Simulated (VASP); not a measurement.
Write the native input for VASP 6.6.1 that does the following.

```
Task                   : single point
Functional             : LDA
Potentials or basis    : VASP PAW LDA potentials, release 64 (Zn)
Cutoff                 : 520 eV
k mesh                 : 22 × 22 × 22
Occupations            : gaussian, width 0.15 eV
Spin                   : no spin polarisation
Dipole correction      : no
Further INCAR settings : ALGO = Fast; EDIFF = 1e-06; NBANDS = 12
```

The structure of Zn lies in POSCAR:

```
Zn
1.0
   -0.7011943039      1.6506229153      1.6506229153
    1.6506229153     -0.7011943039      1.6506229153
    1.6506229153      1.6506229153     -0.7011943039
Zn
1
Direct
    0.0000000000      0.0000000000      0.0000000000
```

These files were run (other wordings do the same):

INCAR

```
SYSTEM = Zn
PREC = Accurate
ENCUT = 520
EDIFF = 1E-6
ISMEAR = 0
SIGMA = 0.15
LREAL = .FALSE.
LASPH = .TRUE.
NELM = 80
ALGO = Fast
ISIF = 2
LWAVE = .FALSE.
LCHARG = .FALSE.
GGA = CA
NBANDS = 12
```

KPOINTS

```
regular mesh
0
G
  22 22 22
  0 0 0
```

Potentials or basis: VASP PAW LDA potentials, release 64 (Zn).

Launch:

```console
$ cat potpaw_LDA.64/Zn/POTCAR > POTCAR
$ mpirun -np 1 vasp_std > vasp.out
```

Results of the run:

```
Pressure               : 10.4 GPa
Band gap on the k mesh : zero (bands 6 and 7 overlap by 7.38 eV)
```

Caveat: the cell stands under pressure.

Run time: 86 s on 1 thread of AMD EPYC 9R45 96-Core Processor (Zen 5), on a shared host, peak memory 0.22 GiB.
